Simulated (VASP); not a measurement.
Y, 1 atom in the cell. Symmetry: Im-3m, No. 229, cubic system. The conventional cell has a = 3.630 Å, b = 3.630 Å, c = 3.630 Å, α = 90.00°, β = 90.00°, γ = 90.00°. Within 4.1 Å of Y (site symmetry m-3m) lie 14 Y at 3.14 to 3.63 Å. This isn't the form of Y at room conditions, which is hcp.

| Quantity | Value |
| --- | --- |
| Program | VASP 6.6.1 |
| Task | single point |
| Functional | LDA |
| Potentials or basis | VASP PAW LDA potentials, release 64 (Y_sv) |
| Cutoff | 500 eV |
| k mesh | 14 × 14 × 14, shifted |
| Occupations | fermi-dirac, width 0.01 eV |
| Spin | no spin polarisation |
| Dipole correction | no |
| Further INCAR settings | ALGO = Normal; EDIFF = 1e-06; NBANDS = 12 |

Potentials or basis: VASP PAW LDA potentials, release 64 (Y_sv).

Command:

```bash
$ cat potpaw_LDA.64/Y_sv/POTCAR > POTCAR
$ mpirun -np 1 vasp_std > vasp.out
```

Hardware: 1 thread of Intel Xeon 8259CL, on a shared host.

**Question.** How long does it take, and how much memory?

**Answer.** Run time: 36 s on 1 thread of Intel Xeon 8259CL, on a shared host, peak memory 0.13 GiB. Counts: scf iterations 11, k points 100.
